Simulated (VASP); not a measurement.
# BAs (F-43m) in VASP: single point with r2SCAN

Aim: the single point of BAs with r2SCAN.

Everything below comes from runs of VASP 6.6.1. Logs are shortened: lines on timing, memory, paths and dates and some standing lists are left out, and cuts for length are marked.

**1. The cell of the first run**

The structure is cubic, space group F-43m (No. 216). Conventional cell: a = 4.813 Å, b = 4.813 Å, c = 4.813 Å, α = 90.00°, β = 90.00°, γ = 90.00°. B (site symmetry -43m) has 4 As at 2.08 Å within 2.8 Å. Within 2.8 Å of As (site symmetry -43m) lie 4 B at 2.08 Å.

**2. Single point, r2SCAN**

File POSCAR:

```
BAs
1.0
    0.0000000000      2.4064480000      2.4064480000
    2.4064480000      0.0000000000      2.4064480000
    2.4064480000      2.4064480000      0.0000000000
B As
1 1
Direct
    0.0000000000      0.0000000000      0.0000000000
    0.2500000000      0.2500000000      0.2500000000
```

File INCAR.step1:

```
SYSTEM = BAs
  PREC = Accurate
  ENCUT = 550
  ISMEAR = -1
  SIGMA = 0.1
  LREAL = .FALSE.
  LASPH = .TRUE.
  NELM = 120
  NBANDS = 11
  GGA = PE
  ALGO = Normal
  EDIFF = 1E-5
  LWAVE = .TRUE.
  LCHARG = .FALSE.
  GGA_COMPAT = .FALSE.
```

File INCAR.step2:

```
SYSTEM = BAs
  PREC = Accurate
  ENCUT = 550
  EDIFF = 1E-6
  ISMEAR = -1
  SIGMA = 0.1
  LREAL = .FALSE.
  LASPH = .TRUE.
  NELM = 120
  ALGO = Normal
  ISIF = 2
  LWAVE = .FALSE.
  LCHARG = .TRUE.
  METAGGA = R2SCAN
  LMIXTAU = .TRUE.
  LELF = .TRUE.
  LVHAR = .TRUE.
  NBANDS = 11
  ISTART = 1
  GGA_COMPAT = .FALSE.
```

File KPOINTS:

```
Automatic mesh
0
G
  9 9 9
  0 0 0
```

Potentials or basis: VASP PAW PBE potentials, release 64 (B, As).

Run with:

```console
$ cat potpaw_PBE.64/B/POTCAR potpaw_PBE.64/As/POTCAR > POTCAR
$ cp INCAR.step1 INCAR
$ mpirun -np 1 vasp_std > vasp.out
$ cp INCAR.step2 INCAR
$ mpirun -np 1 vasp_std > vasp.out
```

OUTCAR:

```text
SYSTEM = BAs
   PREC = Accurate
   ENCUT = 550
   EDIFF = 1E-6
   ISMEAR = -1
   LREAL = .FALSE.
   LASPH = .TRUE.
   NELM = 120
   ISIF = 2
   METAGGA = R2SCAN
   ISTART = 1

 ion  position               nearest neighbor table
   1  0.000  0.000  0.000-   2 2.08   2 2.08   2 2.08   2 2.08
   2  0.250  0.250  0.250-   1 2.08   1 2.08   1 2.08   1 2.08

  LATTYP: Found a face centered cubic cell.
 ALAT       =     4.8128960000

  Lattice vectors:

 A1 = (   0.0000000000,   2.4064480000,   2.4064480000)
 A2 = (   2.4064480000,   0.0000000000,   2.4064480000)
 A3 = (   2.4064480000,   2.4064480000,   0.0000000000)

Analysis of symmetry for initial positions (statically):
=====================================================================
 Subroutine PRICEL returns:
 Original cell was already a primitive cell.

 Routine SETGRP: Setting up the symmetry group for a
 face centered cubic supercell.

 Subroutine GETGRP returns: Found 24 space group operations
 (whereof 24 operations were pure point group operations)
 out of a pool of 48 trial point group operations.

The static configuration has the point symmetry T_d .

Analysis of symmetry for dynamics (positions and initial velocities):
=====================================================================
 Subroutine PRICEL returns:
 Original cell was already a primitive cell.

 Routine SETGRP: Setting up the symmetry group for a
 face centered cubic supercell.

 Subroutine GETGRP returns: Found 24 space group operations
 (whereof 24 operations were pure point group operations)
 out of a pool of 48 trial point group operations.

The dynamic configuration has the point symmetry T_d .

 Subroutine INISYM returns: Found 24 space group operations
 (whereof 24 operations are pure point group operations),
 and found     1 'primitive' translations

----------------------------------------------------------------------------------------

                                     Primitive cell

  volume of cell :      27.8714

  direct lattice vectors                    reciprocal lattice vectors
     0.000000000  2.406448000  2.406448000    -0.207775111  0.207775111  0.207775111
     2.406448000  0.000000000  2.406448000     0.207775111 -0.207775111  0.207775111
     2.406448000  2.406448000  0.000000000     0.207775111  0.207775111 -0.207775111

  length of vectors
     3.403231399  3.403231399  3.403231399     0.359877049  0.359877049  0.359877049

  position of ions in fractional coordinates (direct lattice)
     0.000000000  0.000000000  0.000000000
     0.250000000  0.250000000  0.250000000

  ion indices of the primitive-cell ions
   primitive index   ion index
                 1           1
                 2           2

----------------------------------------------------------------------------------------

 KPOINTS: Automatic mesh

Automatic generation of k-mesh.
 Grid dimensions read from file:
 generate k-points for:    9    9    9

 Generating k-lattice:

  Cartesian coordinates                     Fractional coordinates (reciprocal lattice)
    -0.023086123  0.023086123  0.023086123     0.111111111  0.000000000  0.000000000
     0.023086123 -0.023086123  0.023086123     0.000000000  0.111111111  0.000000000
     0.023086123  0.023086123 -0.023086123     0.000000000  0.000000000  0.111111111

  Length of vectors
     0.039986339  0.039986339  0.039986339

  Shift w.r.t. Gamma in fractional coordinates (k-lattice)
     0.000000000  0.000000000  0.000000000

 Subroutine IBZKPT returns following result:
 ===========================================

 Found     35 irreducible k-points:

 Following reciprocal coordinates:
            Coordinates               Weight
  0.000000  0.000000  0.000000      1.000000
  0.111111  0.000000  0.000000      8.000000
  0.222222  0.000000  0.000000      8.000000
  0.333333  0.000000  0.000000      8.000000
  0.444444  0.000000  0.000000      8.000000
  0.111111  0.111111  0.000000      6.000000
[... 16 lines left out ...]
 -0.333333  0.333333  0.000000     12.000000
  0.444444  0.444444  0.000000      6.000000
 [... further k-points ...]
   k-points           NKPTS =     35   k-points in BZ     NKDIM =     35   number of bands    NBANDS=     11
   number of dos      NEDOS =    301   number of ions     NIONS =      2
   total plane-waves  NPLWV =  21952
   dimension x,y,z NGX =    28 NGY =   28 NGZ =   28
   dimension x,y,z NGXF=    56 NGYF=   56 NGZF=   56
   ions per type =               1   1
   NGX,Y,Z   is equivalent  to a cutoff of  13.68, 13.68, 13.68 a.u.
   NGXF,Y,Z  is equivalent  to a cutoff of  27.36, 27.36, 27.36 a.u.
 SYSTEM =  BAs
   PREC   = accura    normal or accurate (medium, high low for compatibility)
   ISTART =      1    job   : 0-new  1-cont  2-samecut
   ICHARG =      0    charge: 1-file 2-atom 10-const
   ISPIN  =      1    spin polarized calculation?
   LNONCOLLINEAR =      F non collinear calculations
   LSORBIT =      F    spin-orbit coupling
   LASPH  =      T    aspherical Exc in radial PAW
   ENCUT  =  550.0 eV  40.42 Ry    6.36 a.u.   6.51  6.51  6.51*2*pi/ulx,y,z
   NELM   =    120;   NELMIN=  2; NELMDL=  0     # of ELM steps
   EDIFF  = 0.1E-05   stopping-criterion for ELM
   LREAL  =      F    real-space projection
   EDIFFG = 0.1E-04   stopping-criterion for IOM
   NSW    =      0    number of steps for IOM
   IBRION =     -1    ionic relax: 0-MD 1-quasi-New 2-CG
   NFREE  =      0    steps in history (QN), initial steepest desc. (CG)
   ISIF   =      2    stress and relaxation
   ISYM   =      2    0-nonsym 1-usesym 2-fastsym
   POTIM  = 0.5000    time-step for ionic-motion
   TEBEG  =    0.0;   TEEND  =   0.0 temperature during run
   PSTRESS=    0.0 pullay stress
   NELECT =       8.0000    total number of electrons
   NUPDOWN=      -1.0000    fix difference up-down
   EMIN   =  10.00;   EMAX   =-10.00  energy-range for DOS
   EFERMI =   0.00;   METHOD = LEGACY
   ISMEAR =    -1;   SIGMA  =   0.10  broadening in eV -4-tet -1-fermi 0-gaus
   EFERMI_NEDOS =   21; number of points for ismear=-14 and -15
   IALGO  =     38    algorithm
   IMIX   =      4    mixing-type and parameters
     AMIX     =   0.40;   BMIX     =  1.00
     AMIX_MAG =   1.60;   BMIX_MAG =  1.00
  volume/ion in A,a.u.               =      13.94        94.04
  Fermi-wavevector in a.u.,A,eV,Ry     =   1.079904  2.040722 15.867004  1.166192
  Thomas-Fermi vector in A             =   2.215881
   LORBIT       =      0    0 simple, 1 ext, 2 COOP (PROOUT), +10 PAW based schemes
   METAGGA = R2SCAN    functional components
   LHFCALC =     F    Hartree Fock is set to
   AEXX    =    0.0000 exact exchange contribution
   IVDW    =     0    specifies the selected vdW correction
   LEPSILON=     F    determine dielectric tensor
   LRPA    =     F    only Hartree local field effects (RPA)
 non-spin polarized calculation
  energy-cutoff  :      550.00
  volume of cell :       27.87
 maximum number of plane-waves:       869
 NGX is ok and might be reduce to    28

 number of electron       8.0000000 magnetization

 Free energy of the ion-electron system (eV)
  ---------------------------------------------------
  ext. energy  EPLUGINS =         0.00000000
  ---------------------------------------------------
  free energy    TOTEN  =       -22.25301649 eV

  energy without entropy =      -22.25299519  energy(sigma->0) =      -22.25300584

 E-fermi :   6.4450     XC(G=0): -11.0317

 val. band max:        5.7746731919   @ k =   0.0000   0.0000   0.0000
 cond. band min:       7.2274408824   @ k =   0.4444   0.4444   0.0000
 fundamental gap:      1.4527676905
 Fermi energy:         6.4449738112

 k-point     1 :       0.0000    0.0000    0.0000
  band No.  band energies     occupation
      1     -10.1717      2.00000
      2       5.7747      1.99755
      3       5.7747      1.99755
      4       5.7747      1.99755
      5       9.1952      0.00000
      6       9.1952      0.00000
      7       9.1952      0.00000
      8      10.6284      0.00000
      9      16.0321      0.00000
     10      19.1276      0.00000
     11      19.1276      0.00000

 k-point     2 :       0.1111    0.0000    0.0000
  band No.  band energies     occupation
      1      -9.9632      2.00000
      2       4.0608      2.00000
      3       5.3998      1.99994
      4       5.3998      1.99994
      5       9.3722      0.00000
      6       9.6908      0.00000
      7       9.6908      0.00000
      8      11.7447      0.00000
      9      16.8035      0.00000
     10      18.0118      0.00000
     11      18.0118      0.00000

 k-point     3 :       0.2222    0.0000    0.0000
  band No.  band energies     occupation
      1      -9.3519      2.00000
      2       1.3250      2.00000
      3       4.7333      2.00000
      4       4.7333      2.00000
      5       9.0954      0.00000
      6      10.5004      0.00000
      7      10.5004      0.00000
      8      13.7117      0.00000
      9      17.4123      0.00000
     10      17.4123      0.00000
     11      17.7186      0.00000

 k-point     4 :       0.3333    0.0000    0.0000
  band No.  band energies     occupation
      1      -8.4057      2.00000
      2      -1.2008      2.00000
      3       4.1965      2.00000
      4       4.1965      2.00000
      5       8.7980      0.00000
      6      10.8409      0.00000
      7      10.8409      0.00000
      8      15.0562      0.00000
      9      17.8962      0.00000
     10      18.3189      0.00000
     11      18.3189      0.00000
[... 239 lines left out ...]
 k-point    22 :      -0.4444    0.3333    0.0000
  band No.  band energies     occupation
      1      -6.0990      2.00000
      2      -2.6465      2.00000
      3       0.0870      2.00000
      4       2.1129      2.00000
      5       8.0085      0.00000
      6      11.0896      0.00000
      7      15.4370      0.00000
      8      15.4944      0.00000
      9      17.9504      0.00000
     10      20.6118      0.00000
     11      23.0718      0.00000

 k-point    23 :      -0.3333    0.3333    0.0000
  band No.  band energies     occupation
      1      -6.2392      2.00000
      2      -2.4650      2.00000
      3      -0.4163      2.00000
      4       2.6173      2.00000
      5       8.5128      0.00000
      6      13.5225      0.00000
      7      14.2765      0.00000
      8      15.4798      0.00000
      9      15.7334      0.00000
     10      18.4192      0.00000
     11      23.4407      0.00000

 k-point    24 :       0.4444    0.4444    0.0000
  band No.  band energies     occupation
      1      -6.2189      2.00000
      2      -2.6845      2.00000
      3       1.6346      2.00000
      4       1.6346      2.00000
      5       7.2274      0.00080
      6       7.8539      0.00000
      7      17.3539      0.00000
      8      17.3539      0.00000
      9      19.2364      0.00000
     10      23.5713      0.00000
     11      23.9536      0.00000

 [... further k-points ...]
[... 5 lines left out ...]
  --------------------------------------------------------------------------------------
  -------------------------------------------------------------------------------------
  Total       -0.3941783     -0.3941783     -0.3941783     -0.0000000      0.0000000     -0.0000000
  in kB      -22.6591645    -22.6591645    -22.6591645     -0.0000000      0.0000000     -0.0000000
  external PRESSURE =     -22.6591645 kB  Pullay stress =       0.0000000 kB

 VOLUME and BASIS-vectors are now :
 -----------------------------------------------------------------------------
  energy-cutoff  :      550.00
  volume of cell :       27.87
      direct lattice vectors                 reciprocal lattice vectors
     0.000000000  2.406448000  2.406448000    -0.207775111  0.207775111  0.207775111
     2.406448000  0.000000000  2.406448000     0.207775111 -0.207775111  0.207775111
     2.406448000  2.406448000  0.000000000     0.207775111  0.207775111 -0.207775111

 POSITION                                       TOTAL-FORCE (eV/Angst)
 -----------------------------------------------------------------------------------
      0.00000      0.00000      0.00000        -0.000000      0.000000     -0.000000
      1.20322      1.20322      1.20322         0.000000     -0.000000      0.000000
 -----------------------------------------------------------------------------------
    total drift:                               -0.000000     -0.000000     -0.000000

  FREE ENERGIE OF THE ION-ELECTRON SYSTEM (eV)
  ---------------------------------------------------
  free  energy   TOTEN  =       -22.2530164927 eV

  energy  without entropy=      -22.2529951942  energy(sigma->0) =      -22.25300584
```

Wall time 62 s (1 thread of Intel Xeon 8481C, shared host); peak memory 0.17 GiB.

What came out:

| Property | Result |
| --- | --- |
| Free energy | -22.2530 eV |
| Pressure | -2.3 GPa |
| Band gap on the k mesh | 1.45 eV (least direct gap 3.42 eV) |

Caveat: the PAW data sets were made with another functional, which shifts forces and pressure a little; an odd mesh through Γ misses points on the zone boundary, where band edges can lie.
